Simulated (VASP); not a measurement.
# SiGeO4 (P1) in VASP: single point with PBEsol

Aim: the single point of SiGeO4 with PBEsol.

All numbers are computed with VASP 6.6.1; they aren't measurements. Logs are shortened: lines on timing, memory, paths and dates and some standing lists are left out, and cuts for length are marked.

### Step 1. The cell of the first run

The typed cell holds 72 atoms: a = 9.942 Å, b = 9.942 Å, c = 11.132 Å, α = 90.00°, β = 90.00°, γ = 120.00°.

### Step 2. Single point, PBEsol

File INCAR:

```
SYSTEM = SiGeO4
  ALGO = Normal
  EDIFF = 1E-6
  ENCUT = 600
  GGA = PS
  GGA_COMPAT = .FALSE.
  ISIF = 2
  ISMEAR = -1
  LASPH = .TRUE.
  LCHARG = .TRUE.
  LELF = .TRUE.
  LREAL = Auto
  LVHAR = .TRUE.
  LWAVE = .FALSE.
  NBANDS = 294
  NELM = 120
  PREC = Accurate
  SIGMA = 0.05
```

File KPOINTS:

```
Automatic mesh
0
Gamma
  1 1 1
  0.5 0.5 0.5
```

File POSCAR:

```
SiGeO4
1.0
    9.9416440000      0.0000000000      0.0000000000
   -4.9708220000      8.6097170000      0.0000000000
    0.0000000000      0.0000000000     11.1322380000
Ge Si O
12 12 48
Direct
    0.2313100000      0.0036390000      0.1693180000
    0.2317040000      0.9966830000      0.6667740000
    0.7277540000      0.0016310000      0.6661530000
    0.4964500000      0.2245300000      0.3341150000
    0.5034900000      0.2281570000      0.8330780000
    0.4997170000      0.7297140000      0.8367800000
    0.2676460000      0.2698440000      0.0009340000
    0.2725670000      0.2728500000      0.5029060000
    0.2673580000      0.7682340000      0.0001570000
    0.2706450000      0.7701140000      0.4977070000
    0.7675970000      0.2678580000      0.0013500000
    0.7713260000      0.7735340000      0.5009630000
    0.2325460000      0.5012840000      0.1675600000
    0.2322110000      0.5018930000      0.6674050000
    0.7315610000      0.9997500000      0.1661270000
    0.7294140000      0.5007840000      0.1636750000
    0.7312970000      0.5043830000      0.6650120000
    0.9985720000      0.2300960000      0.3354410000
    0.0001510000      0.2339690000      0.8351620000
    0.0003240000      0.7318030000      0.3346120000
    0.0008700000      0.7283480000      0.8338860000
    0.4995600000      0.7307080000      0.3328220000
    0.7702140000      0.2671190000      0.5010360000
    0.7697650000      0.7699970000      0.0004200000
    0.2008120000      0.1456070000      0.1132800000
    0.2000730000      0.1442430000      0.6133330000
    0.2051230000      0.6455340000      0.1110420000
    0.2009590000      0.6405710000      0.6171520000
    0.7000870000      0.1392800000      0.1116110000
    0.6983520000      0.1396690000      0.6145210000
    0.7017570000      0.6436460000      0.1173490000
    0.7021640000      0.6471400000      0.6158940000
    0.3546450000      0.0591530000      0.2798550000
    0.3595980000      0.0644680000      0.7823140000
    0.3591170000      0.5635280000      0.2802120000
    0.3550100000      0.5585200000      0.7814630000
    0.8542620000      0.0579350000      0.2793490000
    0.8589050000      0.0614480000      0.7796250000
    0.8538690000      0.5552870000      0.2831490000
    0.8551410000      0.5569060000      0.7795150000
    0.4402660000      0.2971100000      0.4477040000
    0.4417880000      0.3005030000      0.9451300000
    0.4422870000      0.7991910000      0.4507400000
    0.4443940000      0.8011660000      0.9473210000
    0.9419390000      0.2984690000      0.4459110000
    0.9414270000      0.2992040000      0.9492940000
    0.9427980000      0.8014070000      0.4482000000
    0.9413530000      0.7965240000      0.9477500000
    0.1411340000      0.2031200000      0.3811540000
    0.1451540000      0.2018660000      0.8829200000
    0.1423490000      0.7021600000      0.3869520000
    0.1419570000      0.7010220000      0.8866670000
    0.6438980000      0.2012840000      0.3860790000
    0.6424300000      0.1984190000      0.8813960000
    0.6434990000      0.7018990000      0.3843720000
    0.6444360000      0.6997110000      0.8871250000
    0.0550570000      0.3559600000      0.2165710000
    0.0572170000      0.3571880000      0.7192970000
    0.0591180000      0.8597960000      0.2174690000
    0.0568250000      0.8536800000      0.7185420000
    0.5575740000      0.3577890000      0.2173040000
    0.5573290000      0.3568170000      0.7196850000
    0.5585950000      0.8592160000      0.2189560000
    0.5599560000      0.8611010000      0.7178700000
    0.2946660000      0.4389500000      0.0486990000
    0.2995730000      0.4416110000      0.5523530000
    0.3009450000      0.9430360000      0.0504310000
    0.2986290000      0.9414170000      0.5533770000
    0.8005050000      0.4402450000      0.0509170000
    0.7983940000      0.4410210000      0.5534060000
    0.7986910000      0.9401230000      0.0530980000
    0.7979810000      0.9391480000      0.5502410000
```

Potentials or basis: VASP PAW PBE potentials, release 64 (Ge_d, Si, O).

Started as:

```bash
$ cat potpaw_PBE.64/Ge_d/POTCAR potpaw_PBE.64/Si/POTCAR potpaw_PBE.64/O/POTCAR > POTCAR
$ mpirun -np 1 vasp_std > vasp.out
```

OUTCAR:

```text
SYSTEM = SiGeO4
   EDIFF = 1E-6
   ENCUT = 600
   GGA = PS
   ISIF = 2
   ISMEAR = -1
   LASPH = .TRUE.
   LREAL = Auto
   NELM = 120
   PREC = Accurate

 ion  position               nearest neighbor table
   1  0.231  0.004  0.169-  33 1.63  59 1.68  25 1.70  67 1.74
   2  0.232  0.997  0.667-  68 1.64  34 1.69  60 1.70  26 1.75
   3  0.728  0.002  0.666-  30 1.64  64 1.65  38 1.70  72 1.72
   4  0.496  0.225  0.334-  33 1.65  41 1.68  53 1.70  61 1.74
   5  0.503  0.228  0.833-  34 1.64  54 1.64  62 1.68  42 1.70
   6  0.500  0.730  0.837-  44 1.65  36 1.70  56 1.70  64 1.74
   7  0.268  0.270  0.001-  25 1.65  65 1.65  50 1.69  42 1.72
   8  0.273  0.273  0.503-  66 1.66  26 1.66  41 1.68  49 1.77
   9  0.267  0.768  0.000-  27 1.62  52 1.66  67 1.69  44 1.72
  10  0.271  0.770  0.498-  51 1.66  43 1.67  68 1.70  28 1.74
  11  0.768  0.268  0.001-  29 1.65  69 1.67  46 1.70  54 1.72
  12  0.771  0.774  0.501-  72 1.63  32 1.68  47 1.69  55 1.70
  13  0.233  0.501  0.168-  35 1.66  65 1.70  27 1.71  57 1.72  22 3.09  18 3.15
  14  0.232  0.502  0.667-  36 1.65  28 1.65  66 1.69  58 1.71  19 3.12
  15  0.732  1.000  0.166-  37 1.64  71 1.67  29 1.68  63 1.69  24 3.10  22 3.12  18 3.12
  16  0.729  0.501  0.164-  31 1.66  69 1.69  61 1.69  39 1.71  24 3.09
  17  0.731  0.504  0.665-  40 1.66  70 1.67  32 1.68  62 1.73  21 3.12
[... 53 lines left out ...]
  71  0.799  0.940  0.053-  15 1.67  24 1.67
  72  0.798  0.939  0.550-  12 1.63   3 1.72

  LATTYP: Found a hexagonal cell.
 ALAT       =     9.9416440000
 C/A-ratio  =     1.1197582613

  Lattice vectors:

 A1 = (   9.9416440000,   0.0000000000,   0.0000000000)
 A2 = (  -4.9708220000,   8.6097170000,   0.0000000000)
 A3 = (   0.0000000000,   0.0000000000,  11.1322380000)

Analysis of symmetry for initial positions (statically):
=====================================================================
 Subroutine PRICEL returns:
 Original cell was already a primitive cell.

 Routine SETGRP: Setting up the symmetry group for a
 hexagonal supercell.

 Subroutine GETGRP returns: Found  1 space group operations
 (whereof  1 operations were pure point group operations)
 out of a pool of 24 trial point group operations.

The static configuration has the point symmetry C_1 .

Analysis of symmetry for dynamics (positions and initial velocities):
=====================================================================
 Subroutine PRICEL returns:
 Original cell was already a primitive cell.

 Routine SETGRP: Setting up the symmetry group for a
 hexagonal supercell.

 Subroutine GETGRP returns: Found  1 space group operations
[... 227 lines left out ...]
   ISIF   =      2    stress and relaxation
   ISYM   =      2    0-nonsym 1-usesym 2-fastsym
   POTIM  = 0.5000    time-step for ionic-motion
   TEBEG  =    0.0;   TEEND  =   0.0 temperature during run
   PSTRESS=    0.0 pullay stress
   NELECT =     504.0000    total number of electrons
   NUPDOWN=      -1.0000    fix difference up-down
   EMIN   =  10.00;   EMAX   =-10.00  energy-range for DOS
   EFERMI =   0.00;   METHOD = LEGACY
   ISMEAR =    -1;   SIGMA  =   0.05  broadening in eV -4-tet -1-fermi 0-gaus
   EFERMI_NEDOS =   21; number of points for ismear=-14 and -15
   IALGO  =     38    algorithm
   IMIX   =      4    mixing-type and parameters
     AMIX     =   0.40;   BMIX     =  1.00
     AMIX_MAG =   1.60;   BMIX_MAG =  1.00
  volume/ion in A,a.u.               =      13.23        89.31
  Fermi-wavevector in a.u.,A,eV,Ry     =   1.323961  2.501923 23.849277  1.752872
  Thomas-Fermi vector in A             =   2.453531
   LORBIT       =      0    0 simple, 1 ext, 2 COOP (PROOUT), +10 PAW based schemes
   GGA     = PS    functional components
   LHFCALC =     F    Hartree Fock is set to
   AEXX    =    0.0000 exact exchange contribution
   IVDW    =     0    specifies the selected vdW correction
   LEPSILON=     F    determine dielectric tensor
   LRPA    =     F    only Hartree local field effects (RPA)
 non-spin polarized calculation
  energy-cutoff  :      600.00
  volume of cell :      952.86
 maximum number of plane-waves:     31736
 NGX is ok and might be reduce to    80

 number of electron     504.0000023 magnetization

 Free energy of the ion-electron system (eV)
  ---------------------------------------------------
  ext. energy  EPLUGINS =         0.00000000
  ---------------------------------------------------
  free energy    TOTEN  =      -532.69578311 eV

  energy without entropy =     -532.69578311  energy(sigma->0) =     -532.69578311

 E-fermi :   2.0404     XC(G=0):  -9.6401

 val. band max:        0.8473083687   @ k =   0.0000   0.5000   0.5000
 cond. band min:       6.3720058618   @ k =   0.5000  -0.0000   0.5000
 fundamental gap:      5.5246974931
 Fermi energy:         2.0404462489

 k-point     1 :       0.5000    0.5000    0.5000
  band No.  band energies     occupation
      1     -22.5888      2.00000
      2     -22.5035      2.00000
      3     -22.4335      2.00000
      4     -22.3861      2.00000
      5     -22.3689      2.00000
      6     -22.3317      2.00000
[... 790 lines left out ...]
    263       8.3781      0.00000
    264       8.5703      0.00000
 [bands above 264 left out]

------------------------ aborting loop because EDIFF is reached ----------------------------------------

  FORCE on cell =-STRESS in cart. coord.  units (eV):
  Direction    XX          YY          ZZ          XY          YZ          ZX
  --------------------------------------------------------------------------------------
  -------------------------------------------------------------------------------------
  Total        8.4435623     15.9402260     15.0895529     -1.4991806      3.1985271      2.3633207
  in kB       14.1973316     26.8025115     25.3721568     -2.5207801      5.3781270      3.9737786
  external PRESSURE =      22.1240000 kB  Pullay stress =       0.0000000 kB

 VOLUME and BASIS-vectors are now :
 -----------------------------------------------------------------------------
  energy-cutoff  :      600.00
  volume of cell :      952.86
      direct lattice vectors                 reciprocal lattice vectors
     9.941644000  0.000000000  0.000000000     0.100586985  0.058073918  0.000000000
    -4.970822000  8.609717000  0.000000000     0.000000000  0.116147836  0.000000000
     0.000000000  0.000000000 11.132238000     0.000000000  0.000000000  0.089829197

 POSITION                                       TOTAL-FORCE (eV/Angst)
 -----------------------------------------------------------------------------------
      2.28151      0.03133      1.88489        -0.899415     -0.645361     -3.256135
     -2.65082      8.58116      7.42269        -2.055334      1.568758      1.153385
      7.22696      0.01404      7.41577         2.317380     -0.670712      0.101804
      3.81943      1.93314      3.71945         0.916841      2.184080     -0.374845
      3.87139      1.96437      9.27402        -1.400108      1.888550      0.463696
      1.34073      6.28263      9.31523         0.915176     -0.001431     -2.030540
[... 64 lines left out ...]
      3.26712      8.09419      0.59110        -0.229449     -1.063268      0.297532
      3.26491      8.08580      6.12541        -0.849878      3.383254      0.477508
 -----------------------------------------------------------------------------------
    total drift:                                0.004859     -0.012752     -0.002111

  FREE ENERGIE OF THE ION-ELECTRON SYSTEM (eV)
  ---------------------------------------------------
  free  energy   TOTEN  =      -532.6957831120 eV

  energy  without entropy=     -532.6957831119  energy(sigma->0) =     -532.69578311
```

Run time: 72 min. Hardware: 1 thread of Intel Xeon 8259CL, shared host; peak memory 1.5 GiB.

What came out:

- Free energy: -532.6958 eV
- Pressure: 2.2 GPa
- Largest force: 6.385 eV/Å
- Band gap on the k mesh: 5.52 eV (least direct gap 5.54 eV)

Forces in eV/Å, atoms in the order of the input:
```
Ge  -0.899 -0.645 -3.256
Ge  -2.055  1.569  1.153
Ge   2.317 -0.671  0.102
Ge   0.917  2.184 -0.375
Ge  -1.400  1.889  0.464
Ge   0.915 -0.001 -2.031
Ge   1.637 -0.077 -1.997
Ge  -0.784 -1.076 -2.001
Ge   1.213  2.323 -1.054
Ge  -0.094 -0.355  2.192
Ge   0.152  0.047 -1.684
Ge   0.386 -1.579 -1.292
Si  -1.121 -0.646 -0.926
Si  -0.609 -0.894  0.051
Si  -0.811 -0.168 -0.078
Si   0.244 -0.602  1.022
Si  -0.683 -1.213  0.540
Si   0.313 -0.437 -1.773
Si   0.859 -0.982 -0.495
Si  -0.474 -0.675 -0.751
Si  -0.629 -0.442 -0.344
Si   0.911  0.701  0.440
Si  -0.512  0.994 -0.054
Si   0.678 -0.014  0.172
O   -0.771 -1.352  2.358
O   -0.270 -1.848  2.111
O    1.284 -4.485  4.359
O    0.706 -1.180  0.843
O    0.891 -3.197  2.997
O   -1.844  3.737 -2.615
O    0.930  0.232 -1.132
O    1.074 -2.910  2.312
O    1.534 -1.235  2.336
O   -0.522 -3.111 -0.157
O   -0.500  0.405 -0.519
O   -0.979 -1.493 -1.242
O    0.161  1.594  0.208
O    1.580  2.199  2.194
O   -0.158  1.825 -0.717
O    0.093  1.608 -0.008
O    0.922  0.969  0.737
O    0.198  0.789  1.280
O    3.319 -0.345 -2.403
O   -0.845  1.202  2.064
O   -1.520 -0.649  0.500
O    2.321 -0.236 -1.549
O    2.790 -0.390 -1.838
O   -0.965 -0.829 -0.296
O   -1.163  0.116 -0.528
O   -3.417 -0.347 -2.307
O   -3.223 -0.714 -2.999
O   -2.882 -0.812 -2.890
O    2.332  0.185  1.656
O    2.778 -0.861  0.426
O   -2.870 -0.336 -2.033
O    1.858  0.323  1.335
O    1.586  0.699  0.751
O    1.367  0.778  0.222
O   -1.195 -3.139  2.382
O   -0.578 -1.910  1.573
O    1.104  1.670 -1.420
O    1.345  3.471 -2.963
O    1.041  0.048  0.594
O   -1.719 -2.009  0.546
O   -2.245  3.760  2.859
O   -2.032  3.167  2.133
O   -0.206  1.369 -0.008
O    1.463  0.321 -2.184
O   -2.081  2.791  2.129
O   -0.083 -1.414  0.103
O   -0.229 -1.063  0.298
O   -0.850  3.383  0.478
```

Stress tensor (GPa, compression positive):
```
 1.42 -0.25  0.40
-0.25  2.68  0.54
 0.40  0.54  2.54
```

Caveat: the k points lie up to 0.73 Å⁻¹ apart; the PAW data sets were made with another functional, which shifts forces and pressure a little; a shifted mesh leaves out Γ, where band edges can lie. A k mesh can miss the band edges.
